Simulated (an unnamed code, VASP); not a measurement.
ScSi2Cl2: VASP beside the unnamed code

```
CELL_PARAMETERS angstrom
2.15066 3.72505 0.00000
-2.15066 3.72505 0.00000
0.00000 0.00000 7.46790
ATOMIC_POSITIONS crystal
Sc 0.00000 0.00000 0.00000
Si 0.33333 0.33334 0.26170
Si 0.66667 0.66666 0.73830
Cl 0.33333 0.33334 0.62980
Cl 0.66667 0.66666 0.37020
```

Alike in both runs: task single point; functional r2SCAN; k mesh 9 × 9 × 5; no spin polarisation.

|  | VASP | unnamed code |
| --- | --- | --- |
| version | VASP 6.6.1 | unnamed code |
| potentials or method | VASP PAW PBE potentials, release 64 (Sc_sv, Si, Cl) | PAW plane waves |
| plane-wave cutoff (eV) | 520 | 500 |
| occupations | fermi-dirac, width 0.1 eV | fermi-dirac |
| valence electrons in the cell | 33 | 33 |

VASP gave:

| Property | Result |
| --- | --- |
| pressure (GPa) | -0.6 |
| traceless stress, the component that is largest in VASP (GPa) | -1.82 |
| rms of the force components (eV/Å) | 0.525 |

Task: Estimate the unnamed code's values.

Result: Pressure (GPa): -0.6; traceless stress, the component that is largest in VASP (GPa): -1.80; rms of the force components (eV/Å): 0.523.

VASP's potentials were made for PBE, not for r2SCAN. Atom by atom the forces differ by 0.004 eV/Å (rms over components). The unnamed code's warnings: structure snapped to symmetry.
